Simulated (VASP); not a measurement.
# TeWSe in VASP: single point with PBEsol+D3(BJ)

Aim: the single point of TeWSe with PBEsol+D3(BJ).

All numbers are computed with VASP 6.6.1; they aren't measurements. Logs are shortened: lines on timing, memory, paths and dates and some standing lists are left out, and cuts for length are marked.

## (1) The cell of the first run

The cell holds a slab with vacuum, 3 atoms: a = 3.292 Å, b = 3.292 Å, c = 25.040 Å, α = 90.00°, β = 90.00°, γ = 120.00°.

## (2) Single point, PBEsol+D3(BJ)

Input file INCAR:

```
PREC = Accurate
ENCUT = 400
EDIFF = 1E-6
ISMEAR = 0
SIGMA = 0.04
LREAL = F
LASPH = T
NELM = 120
ALGO = Normal
ISIF = 2
LWAVE = F
LCHARG = F
LDIPOL = T
IDIPOL = 3
DIPOL = 0.5 0.5 0.636
GGA = PS
IVDW = 12
NBANDS = 20
GGA_COMPAT = F
NELMDL = -8
```

Input file KPOINTS:

```
regular mesh
0
Gamma
  12 12 1
```

Input file POSCAR:

```
TeWSe
1.0
    3.2924392229      0.0000000000      0.0000000000
   -1.6462196114      2.8513360074      0.0000000000
    0.0000000000      0.0000000000     25.0400000000
Se W Te
1 1 1
Direct
    0.6666666667      0.3333333333      0.5665465671
    0.3333333333      0.6666666667      0.6322794890
    0.6666666667      0.3333333333      0.7082031709
```

Potentials or basis: VASP PAW PBE potentials, release 64 (Se, W_sv, Te).

Launch:

```console
$ cat potpaw_PBE.64/Se/POTCAR potpaw_PBE.64/W_sv/POTCAR potpaw_PBE.64/Te/POTCAR > POTCAR
$ mpirun -np 1 vasp_std > vasp.out
```

OUTCAR:

```text
PREC = Accurate
   ENCUT = 400
   EDIFF = 1E-6
   ISMEAR = 0
   LREAL = F
   LASPH = T
   NELM = 120
   ISIF = 2
   GGA = PS
   IVDW = 12
   NELMDL = -8
 IVDW          = 12

 ion  position               nearest neighbor table
   1  0.667  0.333  0.567-   2 2.51   2 2.51   2 2.51
   2  0.333  0.667  0.632-   1 2.51   1 2.51   1 2.51   3 2.69   3 2.69   3 2.69
   3  0.667  0.333  0.708-   2 2.69   2 2.69   2 2.69

  LATTYP: Found a hexagonal cell.
 ALAT       =     3.2924392229
 C/A-ratio  =     7.6053036381

  Lattice vectors:

 A1 = (   3.2924392229,   0.0000000000,   0.0000000000)
 A2 = (  -1.6462196114,   2.8513360074,   0.0000000000)
 A3 = (   0.0000000000,   0.0000000000,  25.0400000000)

Analysis of symmetry for initial positions (statically):
=====================================================================
 Subroutine PRICEL returns:
 Original cell was already a primitive cell.

 Routine SETGRP: Setting up the symmetry group for a
 hexagonal supercell.

 Subroutine GETGRP returns: Found  6 space group operations
 (whereof  6 operations were pure point group operations)
 out of a pool of 24 trial point group operations.

The static configuration has the point symmetry C_3v.

Analysis of symmetry for dynamics (positions and initial velocities):
=====================================================================
 Subroutine PRICEL returns:
 Original cell was already a primitive cell.

 Routine SETGRP: Setting up the symmetry group for a
 hexagonal supercell.

 Subroutine GETGRP returns: Found  6 space group operations
 (whereof  6 operations were pure point group operations)
 out of a pool of 24 trial point group operations.

The dynamic configuration has the point symmetry C_3v.

 Subroutine INISYM returns: Found  6 space group operations
 (whereof  6 operations are pure point group operations),
 and found     1 'primitive' translations

----------------------------------------------------------------------------------------

                                     Primitive cell

  volume of cell :     235.0718

  direct lattice vectors                    reciprocal lattice vectors
     3.292439223  0.000000000  0.000000000     0.303726184  0.175356394  0.000000000
    -1.646219611  2.851336007  0.000000000     0.000000000  0.350712788  0.000000000
     0.000000000  0.000000000 25.040000000     0.000000000  0.000000000  0.039936102

  length of vectors
     3.292439223  3.292439223 25.040000000     0.350712788  0.350712788  0.039936102

  position of ions in fractional coordinates (direct lattice)
     0.666666667  0.333333333  0.566546567
     0.333333333  0.666666667  0.632279489
     0.666666667  0.333333333  0.708203171

  ion indices of the primitive-cell ions
   primitive index   ion index
                 1           1
                 2           2
                 3           3

----------------------------------------------------------------------------------------

 KPOINTS: regular mesh

Automatic generation of k-mesh.
 Grid dimensions read from file:
 generate k-points for:   12   12    1

 Generating k-lattice:

  Cartesian coordinates                     Fractional coordinates (reciprocal lattice)
     0.025310515  0.014613033  0.000000000     0.083333333  0.000000000  0.000000000
     0.000000000  0.029226066  0.000000000     0.000000000  0.083333333  0.000000000
     0.000000000  0.000000000  0.039936102     0.000000000  0.000000000  1.000000000

  Length of vectors
     0.029226066  0.029226066  0.039936102

  Shift w.r.t. Gamma in fractional coordinates (k-lattice)
     0.000000000  0.000000000  0.000000000

 Subroutine IBZKPT returns following result:
 ===========================================

 Found     19 irreducible k-points:

 Following reciprocal coordinates:
            Coordinates               Weight
  0.000000  0.000000  0.000000      1.000000
  0.083333 -0.000000  0.000000      6.000000
  0.166667 -0.000000  0.000000      6.000000
  0.250000 -0.000000  0.000000      6.000000
  0.333333  0.000000  0.000000      6.000000
  0.416667  0.000000  0.000000      6.000000
[... 11 lines left out ...]
  0.333333  0.250000  0.000000     12.000000
  0.333333  0.333333  0.000000      2.000000
   k-points           NKPTS =     19   k-points in BZ     NKDIM =     19   number of bands    NBANDS=     20
   number of dos      NEDOS =    301   number of ions     NIONS =      3
   total plane-waves  NPLWV =  96768
   dimension x,y,z NGX =    24 NGY =   24 NGZ =  168
   dimension x,y,z NGXF=    48 NGYF=   48 NGZF=  336
   ions per type =               1   1   1
   NGX,Y,Z   is equivalent  to a cutoff of  12.12, 12.12, 11.15 a.u.
   NGXF,Y,Z  is equivalent  to a cutoff of  24.24, 24.24, 22.31 a.u.
 SYSTEM =  unknown system
   PREC   = accura    normal or accurate (medium, high low for compatibility)
   ISTART =      0    job   : 0-new  1-cont  2-samecut
   ICHARG =      2    charge: 1-file 2-atom 10-const
   ISPIN  =      1    spin polarized calculation?
   LNONCOLLINEAR =      F non collinear calculations
   LSORBIT =      F    spin-orbit coupling
   LASPH  =      T    aspherical Exc in radial PAW
   ENCUT  =  400.0 eV  29.40 Ry    5.42 a.u.   5.37  5.37 40.83*2*pi/ulx,y,z
   NELM   =    120;   NELMIN=  2; NELMDL= -8     # of ELM steps
   EDIFF  = 0.1E-05   stopping-criterion for ELM
   LREAL  =      F    real-space projection
   EDIFFG = 0.1E-04   stopping-criterion for IOM
   NSW    =      0    number of steps for IOM
   IBRION =     -1    ionic relax: 0-MD 1-quasi-New 2-CG
   NFREE  =      0    steps in history (QN), initial steepest desc. (CG)
   ISIF   =      2    stress and relaxation
   ISYM   =      2    0-nonsym 1-usesym 2-fastsym
   POTIM  = 0.5000    time-step for ionic-motion
   TEBEG  =    0.0;   TEEND  =   0.0 temperature during run
   PSTRESS=    0.0 pullay stress
   NELECT =      26.0000    total number of electrons
   NUPDOWN=      -1.0000    fix difference up-down
   EMIN   =  10.00;   EMAX   =-10.00  energy-range for DOS
   EFERMI =   0.00;   METHOD = LEGACY
   ISMEAR =     0;   SIGMA  =   0.04  broadening in eV -4-tet -1-fermi 0-gaus
   EFERMI_NEDOS =   21; number of points for ismear=-14 and -15
   IALGO  =     38    algorithm
   IMIX   =      4    mixing-type and parameters
     AMIX     =   0.40;   BMIX     =  1.00
     AMIX_MAG =   1.60;   BMIX_MAG =  1.00
  volume/ion in A,a.u.               =      78.36       528.78
  Fermi-wavevector in a.u.,A,eV,Ry     =   0.785837  1.485017  8.402138  0.617540
  Thomas-Fermi vector in A             =   1.890254
   LORBIT       =      0    0 simple, 1 ext, 2 COOP (PROOUT), +10 PAW based schemes
   GGA     = PS    functional components
   LHFCALC =     F    Hartree Fock is set to
   AEXX    =    0.0000 exact exchange contribution
   IVDW    =    12    specifies the selected vdW correction
   LEPSILON=     F    determine dielectric tensor
   LRPA    =     F    only Hartree local field effects (RPA)
 non-spin polarized calculation
 Gauss-broadening in eV      SIGMA  =   0.04
  energy-cutoff  :      400.00
  volume of cell :      235.07
 maximum number of plane-waves:      4317
 NGX is ok and might be reduce to    24
   NGX = 11   NGY = 11   NGZ = 81

 dipolmoment           0.000000      0.000000      0.000002 electrons x Angstroem

 number of electron      26.0000000 magnetization

 dipolmoment           0.000000      0.000000     -0.036112 electrons x Angstroem

 Free energy of the ion-electron system (eV)
  ---------------------------------------------------
  ext. energy  EPLUGINS =         0.00000000
  ---------------------------------------------------
  free energy    TOTEN  =       -21.98475957 eV

  energy without entropy =      -21.98475957  energy(sigma->0) =      -21.98475957

 E-fermi :  -1.1941     XC(G=0):  -3.4331

 val. band max:       -1.5510473830   @ k =   0.3333   0.3333   0.0000
 cond. band min:      -0.0992455290   @ k =   0.1667   0.1667   0.0000
 fundamental gap:      1.4518018541
 Fermi energy:        -1.1941368623

 k-point     1 :       0.0000    0.0000    0.0000
  band No.  band energies     occupation
      1     -75.2376      2.00000
      2     -39.5600      2.00000
      3     -39.3554      2.00000
      4     -39.3554      2.00000
      5     -15.9557      2.00000
      6     -14.5544      2.00000
[... 12 lines left out ...]
     19       3.2948      0.00000
     20       3.4026      0.00000

 k-point     2 :       0.0833   -0.0000    0.0000
  band No.  band energies     occupation
      1     -75.2370      2.00000
      2     -39.5569      2.00000
      3     -39.3711      2.00000
      4     -39.3590      2.00000
      5     -15.8495      2.00000
      6     -14.4699      2.00000
[... 12 lines left out ...]
     19       3.5022      0.00000
     20       3.5362      0.00000

 k-point     3 :       0.1667   -0.0000    0.0000
  band No.  band energies     occupation
      1     -75.2351      2.00000
      2     -39.5486      2.00000
      3     -39.4139      2.00000
      4     -39.3691      2.00000
      5     -15.5492      2.00000
      6     -14.2161      2.00000
[... 12 lines left out ...]
     19       3.9023      0.00000
     20       3.9225      0.00000

 k-point     4 :       0.2500   -0.0000    0.0000
  band No.  band energies     occupation
      1     -75.2325      2.00000
      2     -39.5371      2.00000
      3     -39.4718      2.00000
      4     -39.3828      2.00000
      5     -15.1128      2.00000
      6     -13.7940      2.00000
[... 314 lines left out ...]
 k-point    18 :       0.3333    0.2500    0.0000
  band No.  band energies     occupation
      1     -75.2264      2.00000
      2     -39.5461      2.00000
      3     -39.5099      2.00000
      4     -39.4770      2.00000
      5     -13.9680      2.00000
      6     -12.0048      2.00000
[... 12 lines left out ...]
     19       5.1357      0.00000
     20       6.2858      0.00000

 k-point    19 :       0.3333    0.3333    0.0000
  band No.  band energies     occupation
      1     -75.2260      2.00000
      2     -39.5275      2.00000
      3     -39.5084      2.00000
      4     -39.5052      2.00000
      5     -13.8994      2.00000
      6     -11.8460      2.00000
[... 12 lines left out ...]
     19       4.6002      0.00000
     20       6.6462      0.00000

------------------------ aborting loop because EDIFF is reached ----------------------------------------

 vacuum level on the upper side and lower side of the slab       (xc-potential included)        -0.348         0.332

 Edisp (eV)   -1.01071

 E8    (eV) :    -0.7176

  FORCE on cell =-STRESS in cart. coord.  units (eV):
  Direction    XX          YY          ZZ          XY          YZ          ZX
  --------------------------------------------------------------------------------------
  -------------------------------------------------------------------------------------
  Total       1.49734     1.49734     0.27484     0.00000     0.00000    -0.00000
  in kB      10.20538    10.20538     1.87321     0.00000     0.00000    -0.00000
  external pressure =        7.43 kB  Pullay stress =        0.00 kB

 VOLUME and BASIS-vectors are now :
 -----------------------------------------------------------------------------
  energy-cutoff  :      400.00
  volume of cell :      235.07
      direct lattice vectors                 reciprocal lattice vectors
     3.292439223  0.000000000  0.000000000     0.303726184  0.175356394  0.000000000
    -1.646219611  2.851336007  0.000000000     0.000000000  0.350712788  0.000000000
     0.000000000  0.000000000 25.040000000     0.000000000  0.000000000  0.039936102

 POSITION                                       TOTAL-FORCE (eV/Angst)
 -----------------------------------------------------------------------------------
      1.64622      0.95045     14.18633         0.000000      0.000000     -0.108860
     -0.00000      1.90089     15.83228        -0.000000      0.000000      0.044614
      1.64622      0.95045     17.73341         0.000000     -0.000000      0.064247
 -----------------------------------------------------------------------------------
    total drift:                                0.000000     -0.000000      0.000522

  FREE ENERGIE OF THE ION-ELECTRON SYSTEM (eV)
  ---------------------------------------------------
  free  energy   TOTEN  =       -22.9954669968 eV

  energy  without entropy=      -22.9954669968  energy(sigma->0) =      -22.99546700

 vacuum level on the upper side and lower side of the slab         3.037         3.733
```

Run time: 2.8 min. Hardware: 1 thread of Intel Xeon 8259CL, shared host; peak memory 0.34 GiB.

Results:

```yaml
Free_energy: -22.9955 eV
Largest_force: 0.109 eV/Å
Band_gap_on_the_k_mesh: 1.45 eV (least direct gap 1.82 eV)
Dispersion_energy_per_atom: -0.337 eV
```

Forces in eV/Å, atoms in the order of the input:
```
Se   0.000  0.000 -0.109
W    0.000  0.000  0.045
Te   0.000  0.000  0.064
```

Caveat: the PAW data sets were made with another functional, which shifts forces and pressure a little; spin-orbit coupling is left out, which moves the levels of the heavy elements.
